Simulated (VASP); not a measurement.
# AlN (P6_3mc) in VASP: single point with PBE

Aim: the single point of AlN with PBE.

Program: VASP 6.6.1. These are calculated values, not measurements. Logs are shortened: lines on timing, memory, paths and dates and some standing lists are left out, and cuts for length are marked.

## (1) The cell of the first run

Symmetry: P6_3mc, No. 186, hexagonal system. The conventional cell has a = 3.130 Å, b = 3.130 Å, c = 5.017 Å, α = 90.00°, β = 90.00°, γ = 120.00°. Al (site symmetry 3m) has 4 N at 1.90 to 1.91 Å within 2.5 Å. N (site symmetry 3m) has 4 Al at 1.90 to 1.91 Å within 2.5 Å.

## (2) Single point, PBE

INCAR

```
  ALGO = Normal
  EDIFF = 1E-6
  ENCUT = 600
  GGA = PE
  GGA_COMPAT = F
  ISIF = 2
  ISMEAR = -1
  LASPH = T
  LCHARG = T
  LELF = T
  LREAL = F
  LVHAR = T
  LWAVE = F
  NBANDS = 16
  NELM = 120
  PREC = Accurate
  SIGMA = 0.01
```

KPOINTS

```
k-points
0
Gamma
  8 8 4
```

POSCAR

```
AlN
1.0
    3.1297569564      0.0000000289      0.0000000000
   -1.5648785032      2.7104490175      0.0000000000
    0.0000000000      0.0000000000      5.0174032965
Al N
2 2
Direct
    0.6666666663      0.3333333335      0.4992353699
    0.3333333328      0.6666666663      0.9992353697
    0.6666666663      0.3333333335      0.8807646297
    0.3333333328      0.6666666663      0.3807646299
```

Potentials or basis: VASP PAW PBE potentials, release 64 (Al, N).

Started as:

```bash
cat potpaw_PBE.64/Al/POTCAR potpaw_PBE.64/N/POTCAR > POTCAR
mpirun -np 1 vasp_std > vasp.out
```

OUTCAR:

```text
EDIFF = 1E-6
   ENCUT = 600
   GGA = PE
   ISIF = 2
   ISMEAR = -1
   LASPH = T
   LREAL = F
   NELM = 120
   PREC = Accurate

 ion  position               nearest neighbor table
   1  0.667  0.333  0.499-   4 1.90   4 1.90   4 1.90   3 1.91   2 3.09   2 3.09   2 3.09   2 3.09
                             2 3.09   2 3.09
   2  0.333  0.667  0.999-   3 1.90   3 1.90   3 1.90   4 1.91   1 3.09   1 3.09   1 3.09   1 3.09
                             1 3.09   1 3.09
   3  0.667  0.333  0.881-   2 1.90   2 1.90   2 1.90   1 1.91
   4  0.333  0.667  0.381-   1 1.90   1 1.90   1 1.90   2 1.91

  LATTYP: Found a hexagonal cell.
 ALAT       =     3.1297569564
 C/A-ratio  =     1.6031287306

  Lattice vectors:

 A1 = (   3.1297569564,   0.0000000289,   0.0000000000)
 A2 = (  -1.5648785032,   2.7104490175,   0.0000000000)
 A3 = (   0.0000000000,   0.0000000000,   5.0174032965)

Analysis of symmetry for initial positions (statically):
=====================================================================
 Subroutine PRICEL returns:
 Original cell was already a primitive cell.

 Routine SETGRP: Setting up the symmetry group for a
 hexagonal supercell.

 Subroutine GETGRP returns: Found 12 space group operations
 (whereof  6 operations were pure point group operations)
 out of a pool of 24 trial point group operations.

The static configuration has the point symmetry C_3v.
 The point group associated with its full space group is C_6v.

Analysis of symmetry for dynamics (positions and initial velocities):
=====================================================================
 Subroutine PRICEL returns:
 Original cell was already a primitive cell.

 Routine SETGRP: Setting up the symmetry group for a
 hexagonal supercell.

 Subroutine GETGRP returns: Found 12 space group operations
 (whereof  6 operations were pure point group operations)
 out of a pool of 24 trial point group operations.

The dynamic configuration has the point symmetry C_3v.
 The point group associated with its full space group is C_6v.

 Subroutine INISYM returns: Found 12 space group operations
 (whereof  6 operations are pure point group operations),
 and found     1 'primitive' translations

----------------------------------------------------------------------------------------

                                     Primitive cell

  volume of cell :      42.5629

  direct lattice vectors                    reciprocal lattice vectors
     3.129756956  0.000000029  0.000000000     0.319513626  0.184471282  0.000000000
    -1.564878503  2.710449017  0.000000000    -0.000000003  0.368942558  0.000000000
     0.000000000  0.000000000  5.017403297     0.000000000  0.000000000  0.199306283

  length of vectors
     3.129756956  3.129756956  5.017403297     0.368942558  0.368942558  0.199306283

  position of ions in fractional coordinates (direct lattice)
     0.666666666  0.333333334  0.499235370
     0.333333333  0.666666666  0.999235370
     0.666666666  0.333333334  0.880764630
     0.333333333  0.666666666  0.380764630

  ion indices of the primitive-cell ions
   primitive index   ion index
                 1           1
                 2           2
                 3           3
                 4           4

----------------------------------------------------------------------------------------

 KPOINTS: k-points

Automatic generation of k-mesh.
 Grid dimensions read from file:
 generate k-points for:    8    8    4

 Generating k-lattice:

  Cartesian coordinates                     Fractional coordinates (reciprocal lattice)
     0.039939203  0.023058910  0.000000000     0.125000000  0.000000000  0.000000000
    -0.000000000  0.046117820  0.000000000    -0.000000000  0.125000000  0.000000000
     0.000000000  0.000000000  0.049826571     0.000000000  0.000000000  0.250000000

  Length of vectors
     0.046117820  0.046117820  0.049826571

  Shift w.r.t. Gamma in fractional coordinates (k-lattice)
     0.000000000  0.000000000  0.000000000

 Subroutine IBZKPT returns following result:
 ===========================================

 Found     30 irreducible k-points:

 Following reciprocal coordinates:
            Coordinates               Weight
  0.000000  0.000000  0.000000      1.000000
  0.125000 -0.000000  0.000000      6.000000
  0.250000 -0.000000  0.000000      6.000000
  0.375000 -0.000000  0.000000      6.000000
  0.500000 -0.000000  0.000000      3.000000
  0.125000  0.125000  0.000000      6.000000
[... 16 lines left out ...]
  0.250000 -0.000000  0.500000      6.000000
  0.375000 -0.000000  0.500000      6.000000
 [... further k-points ...]
   k-points           NKPTS =     30   k-points in BZ     NKDIM =     30   number of bands    NBANDS=     16
   number of dos      NEDOS =    301   number of ions     NIONS =      4
   total plane-waves  NPLWV =  31360
   dimension x,y,z NGX =    28 NGY =   28 NGZ =   40
   dimension x,y,z NGXF=    56 NGYF=   56 NGZF=   80
   ions per type =               2   2
   NGX,Y,Z   is equivalent  to a cutoff of  14.87, 14.87, 13.25 a.u.
   NGXF,Y,Z  is equivalent  to a cutoff of  29.75, 29.75, 26.51 a.u.
 SYSTEM =  unknown system
   PREC   = accura    normal or accurate (medium, high low for compatibility)
   ISTART =      0    job   : 0-new  1-cont  2-samecut
   ICHARG =      2    charge: 1-file 2-atom 10-const
   ISPIN  =      1    spin polarized calculation?
   LNONCOLLINEAR =      F non collinear calculations
   LSORBIT =      F    spin-orbit coupling
   LASPH  =      T    aspherical Exc in radial PAW
   ENCUT  =  600.0 eV  44.10 Ry    6.64 a.u.   6.25  6.25 10.02*2*pi/ulx,y,z
   NELM   =    120;   NELMIN=  2; NELMDL= -5     # of ELM steps
   EDIFF  = 0.1E-05   stopping-criterion for ELM
   LREAL  =      F    real-space projection
   EDIFFG = 0.1E-04   stopping-criterion for IOM
   NSW    =      0    number of steps for IOM
   IBRION =     -1    ionic relax: 0-MD 1-quasi-New 2-CG
   NFREE  =      0    steps in history (QN), initial steepest desc. (CG)
   ISIF   =      2    stress and relaxation
   ISYM   =      2    0-nonsym 1-usesym 2-fastsym
   POTIM  = 0.5000    time-step for ionic-motion
   TEBEG  =    0.0;   TEEND  =   0.0 temperature during run
   PSTRESS=    0.0 pullay stress
   NELECT =      16.0000    total number of electrons
   NUPDOWN=      -1.0000    fix difference up-down
   EMIN   =  10.00;   EMAX   =-10.00  energy-range for DOS
   EFERMI =   0.00;   METHOD = LEGACY
   ISMEAR =    -1;   SIGMA  =   0.01  broadening in eV -4-tet -1-fermi 0-gaus
   EFERMI_NEDOS =   21; number of points for ismear=-14 and -15
   IALGO  =     38    algorithm
   IMIX   =      4    mixing-type and parameters
     AMIX     =   0.40;   BMIX     =  1.00
     AMIX_MAG =   1.60;   BMIX_MAG =  1.00
  volume/ion in A,a.u.               =      10.64        71.81
  Fermi-wavevector in a.u.,A,eV,Ry     =   1.181511  2.232733 18.993310  1.395969
  Thomas-Fermi vector in A             =   2.317783
   LORBIT       =      0    0 simple, 1 ext, 2 COOP (PROOUT), +10 PAW based schemes
   GGA     = PE    functional components
   LHFCALC =     F    Hartree Fock is set to
   AEXX    =    0.0000 exact exchange contribution
   IVDW    =     0    specifies the selected vdW correction
   LEPSILON=     F    determine dielectric tensor
   LRPA    =     F    only Hartree local field effects (RPA)
 non-spin polarized calculation
  energy-cutoff  :      600.00
  volume of cell :       42.56
 maximum number of plane-waves:      1436
 NGX is ok and might be reduce to    28

 number of electron      15.9999999 magnetization

 Free energy of the ion-electron system (eV)
  ---------------------------------------------------
  ext. energy  EPLUGINS =         0.00000000
  ---------------------------------------------------
  free energy    TOTEN  =       -29.78346655 eV

  energy without entropy =      -29.78346655  energy(sigma->0) =      -29.78346655

 E-fermi :   6.2204     XC(G=0): -10.8288

 val. band max:        5.9678866976   @ k =   0.0000   0.0000   0.0000
 cond. band min:      10.0151153020   @ k =   0.0000   0.0000   0.0000
 fundamental gap:      4.0472286044
 Fermi energy:         6.2204329942

 k-point     1 :       0.0000    0.0000    0.0000
  band No.  band energies     occupation
      1      -9.1026      2.00000
      2      -7.0188      2.00000
      3       0.0603      2.00000
      4       5.1226      2.00000
      5       5.1226      2.00000
      6       5.7653      2.00000
[... 8 lines left out ...]
     15      18.9377      0.00000
     16      18.9377      0.00000

 k-point     2 :       0.1250   -0.0000    0.0000
  band No.  band energies     occupation
      1      -8.9091      2.00000
      2      -6.9113      2.00000
      3       0.2928      2.00000
      4       4.2620      2.00000
      5       4.8844      2.00000
      6       4.9403      2.00000
[... 8 lines left out ...]
     15      18.6706      0.00000
     16      18.9142      0.00000

 k-point     3 :       0.2500   -0.0000    0.0000
  band No.  band energies     occupation
      1      -8.3707      2.00000
      2      -6.6580      2.00000
      3       0.9603      2.00000
      4       2.5606      2.00000
      5       3.5249      2.00000
      6       4.4266      2.00000
[... 8 lines left out ...]
     15      17.8808      0.00000
     16      19.1164      0.00000

 k-point     4 :       0.3750   -0.0000    0.0000
  band No.  band energies     occupation
      1      -7.6451      2.00000
      2      -6.4748      2.00000
      3       1.1336      2.00000
      4       1.9365      2.00000
      5       2.3418      2.00000
      6       4.0528      2.00000
[... 8 lines left out ...]
     15      18.0882      0.00000
     16      20.6359      0.00000

 k-point     5 :       0.5000   -0.0000    0.0000
  band No.  band energies     occupation
      1      -7.1879      2.00000
      2      -6.5126      2.00000
      3       0.5912      2.00000
      4       1.8453      2.00000
      5       2.6725      2.00000
      6       3.9134      2.00000
[... 8 lines left out ...]
     15      18.6503      0.00000
     16      20.8703      0.00000

 k-point     6 :       0.1250    0.1250    0.0000
  band No.  band energies     occupation
      1      -8.5423      2.00000
      2      -6.7296      2.00000
      3       0.7437      2.00000
      4       3.3392      2.00000
      5       3.5077      2.00000
      6       4.7303      2.00000
[... 8 lines left out ...]
     15      18.3940      0.00000
     16      19.0661      0.00000
[... 267 lines left out ...]
 k-point    21 :       0.0000    0.0000    0.5000
  band No.  band energies     occupation
      1      -8.2374      2.00000
      2      -8.2374      2.00000
      3       2.6673      2.00000
      4       2.6673      2.00000
      5       5.4346      2.00000
      6       5.4346      2.00000
[... 8 lines left out ...]
     15      17.3144      0.00000
     16      17.3144      0.00000

 k-point    22 :       0.1250   -0.0000    0.5000
  band No.  band energies     occupation
      1      -8.0705      2.00000
      2      -8.0705      2.00000
      3       2.5950      2.00000
      4       2.5950      2.00000
      5       4.9177      2.00000
      6       4.9177      2.00000
[... 8 lines left out ...]
     15      17.7564      0.00000
     16      17.7564      0.00000

 k-point    23 :       0.2500   -0.0000    0.5000
  band No.  band energies     occupation
      1      -7.6231      2.00000
      2      -7.6231      2.00000
      3       1.9896      2.00000
      4       1.9896      2.00000
      5       4.3891      2.00000
      6       4.3891      2.00000
[... 8 lines left out ...]
     15      18.6345      0.00000
     16      18.6345      0.00000

 k-point    24 :       0.3750   -0.0000    0.5000
  band No.  band energies     occupation
      1      -7.0871      2.00000
      2      -7.0871      2.00000
      3       0.9410      2.00000
      4       0.9410      2.00000
      5       4.4948      2.00000
      6       4.4948      2.00000
[... 8 lines left out ...]
     15      19.0424      0.00000
     16      19.0424      0.00000

 [... further k-points ...]

------------------------ aborting loop because EDIFF is reached ----------------------------------------

  FORCE on cell =-STRESS in cart. coord.  units (eV):
  Direction    XX          YY          ZZ          XY          YZ          ZX
  --------------------------------------------------------------------------------------
  -------------------------------------------------------------------------------------
  Total       -0.0822644     -0.0822644     -0.0707420     -0.0000000      0.0000000      0.0000000
  in kB       -3.0966448     -3.0966448     -2.6629119     -0.0000000      0.0000000      0.0000000
  external PRESSURE =      -2.9520672 kB  Pullay stress =       0.0000000 kB

 VOLUME and BASIS-vectors are now :
 -----------------------------------------------------------------------------
  energy-cutoff  :      600.00
  volume of cell :       42.56
      direct lattice vectors                 reciprocal lattice vectors
     3.129756956  0.000000029  0.000000000     0.319513626  0.184471282  0.000000000
    -1.564878503  2.710449017  0.000000000    -0.000000003  0.368942558  0.000000000
     0.000000000  0.000000000  5.017403297     0.000000000  0.000000000  0.199306283

 POSITION                                       TOTAL-FORCE (eV/Angst)
 -----------------------------------------------------------------------------------
      1.56488      0.90348      2.50487         0.000000      0.000000      0.000152
     -0.00000      1.80697      5.01357         0.000000     -0.000000      0.000152
      1.56488      0.90348      4.41915        -0.000000      0.000000     -0.000152
     -0.00000      1.80697      1.91045         0.000000     -0.000000     -0.000152
 -----------------------------------------------------------------------------------
    total drift:                                0.000002      0.000000      0.000523

  FREE ENERGIE OF THE ION-ELECTRON SYSTEM (eV)
  ---------------------------------------------------
  free  energy   TOTEN  =       -29.7834665504 eV

  energy  without entropy=      -29.7834665504  energy(sigma->0) =      -29.78346655
```

Wall time 22 s (1 thread of Intel Xeon 8481C, shared host); peak memory 0.18 GiB.

What came out:

- Free energy: -29.7835 eV
- Pressure: -0.3 GPa
- Band gap on the k mesh: 4.05 eV
